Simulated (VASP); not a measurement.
A run of VASP 6.6.1 is set up as follows.

Contents of INCAR:

```
  PREC = Accurate
  ENCUT = 600
  EDIFF = 1E-6
  ISMEAR = -1
  SIGMA = 0.05
  LREAL = False
  LASPH = True
  NELM = 100
  ALGO = Normal
  ISIF = 3
  LWAVE = False
  LCHARG = False
  GGA = PE
  IBRION = 2
  NSW = 60
  EDIFFG = -0.01
  KPAR = 2
```

KPOINTS

```
regular mesh
0
Gamma
  5 5 4
```

Contents of POSCAR:

```
Ge2Sb2Te5
1.0
    6.8391360000     -3.0660060000      0.0000000000
    6.8391360000      3.0660060000      0.0000000000
   -6.8309770000      0.0000000000      6.8476090000
Te Sb Ge
5 2 2
Direct
    0.5947020000      0.5947020000      0.3864330000
    0.7952880000      0.7952880000      0.1961120000
    0.0083240000      0.0083240000      0.0064350000
    0.2065190000      0.2065190000      0.8098030000
    0.3999590000      0.3999590000      0.5971180000
    0.9017080000      0.9017080000      0.5878730000
    0.1118700000      0.1118700000      0.4173520000
    0.2842870000      0.2842870000      0.1878300000
    0.4973430000      0.4973430000      0.0110440000
```

Potentials or basis: VASP PAW PBE potentials, release 64 (Te, Sb, Ge_d).

The run is started by

```console
$ cat potpaw_PBE.64/Te/POTCAR potpaw_PBE.64/Sb/POTCAR potpaw_PBE.64/Ge_d/POTCAR > POTCAR
$ mpirun -np 2 vasp_std > vasp.out
```

**Question.** Predict the band gap on the k mesh.

**Answer.** 0.23 eV (least direct gap 0.32 eV).

**Question.** Predict the space group after relaxing (to 0.1 Å).

**Answer.** Cm (No. 8).

**Question.** Estimate the relaxed volume.

**Answer.** 32.19 Å³/atom.

**Question.** What does it give for the relaxed cell?

**Answer.** a = 7.575 Å, b = 7.575 Å, c = 9.822 Å, α = 131.08°, β = 131.08°, γ = 47.65°.

Step by step:
```csv
step,energy change (eV),largest force (eV/Å),pressure (GPa),volume (Å³)
1,0.0000,0.1868,-0.09,287.17
3,-0.0073,0.1415,0.15,285.57
5,-0.0197,0.0973,0.07,286.51
7,-0.0232,0.1457,0.00,287.30
9,-0.0323,0.1525,-0.05,287.98
11,-0.0387,0.0599,0.01,287.73
13,-0.0397,0.0493,0.00,287.76
15,-0.0412,0.0488,0.02,287.79
17,-0.0424,0.0420,-0.03,288.23
19,-0.0433,0.0485,0.01,288.37
21,-0.0435,0.0523,0.18,287.72
23,-0.0444,0.0377,0.05,288.41
25,-0.0449,0.0443,-0.03,289.23
27,-0.0456,0.0342,-0.04,289.47
29,-0.0461,0.0306,0.08,289.03
31,-0.0468,0.0329,-0.03,289.80
33,-0.0472,0.0355,0.02,289.69
35,-0.0478,0.0364,0.02,289.75
37,-0.0477,0.0528,0.10,289.99
39,-0.0488,0.0385,-0.05,290.38
41,-0.0488,0.0384,-0.03,290.37
43,-0.0493,0.0236,0.03,290.01
45,-0.0495,0.0172,-0.03,290.20
47,-0.0497,0.0125,0.01,289.83
49,-0.0497,0.0105,-0.01,289.86
50,-0.0498,0.0089,0.01,289.74
```

Caveat: spin-orbit coupling is left out, which moves the levels of the heavy elements. A k mesh can miss the band edges.

Cost: the PBE cell relaxation behind this (9 atoms in its input) took 90 min of wall time on 2 MPI ranks of Intel Xeon 6975P-C (Granite Rapids). The host was shared with other jobs.
